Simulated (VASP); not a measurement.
RbLa2MoSe4, 8 atoms in the cell. The typed cell holds 8 atoms: a = 7.286 Å, b = 4.261 Å, c = 8.029 Å, α = 89.41°, β = 73.90°, γ = 89.61°. 

- Program: VASP 6.6.1
- Task: single point
- Functional: PBE
- Potentials or basis: VASP PAW PBE potentials, release 64 (Se, La, Rb_sv, Mo_sv)
- Cutoff: 520 eV
- k mesh: 2 × 4 × 2
- Occupations: fermi-dirac, width 0.1 eV
- Spin: no spin polarisation
- Dipole correction: no
- Further INCAR settings: ALGO = Normal; EDIFF = 1e-06; NBANDS = 44

Potentials or basis: VASP PAW PBE potentials, release 64 (Se, La, Rb_sv, Mo_sv).

The run is started by

```bash
$ cat potpaw_PBE.64/Se/POTCAR potpaw_PBE.64/La/POTCAR potpaw_PBE.64/Rb_sv/POTCAR potpaw_PBE.64/Mo_sv/POTCAR > POTCAR
$ mpirun -np 1 vasp_std > vasp.out
```

Hardware: 1 thread of Intel(R) Xeon(R) 6975P-C (Granite Rapids), on a shared host.

**Question.** Estimate the wall time of this run.

**Answer.** It took 2.4 min on 1 thread of Intel(R) Xeon(R) 6975P-C (Granite Rapids), on a shared host, peak memory 0.39 GiB. Counts: scf iterations 18, k points 12.
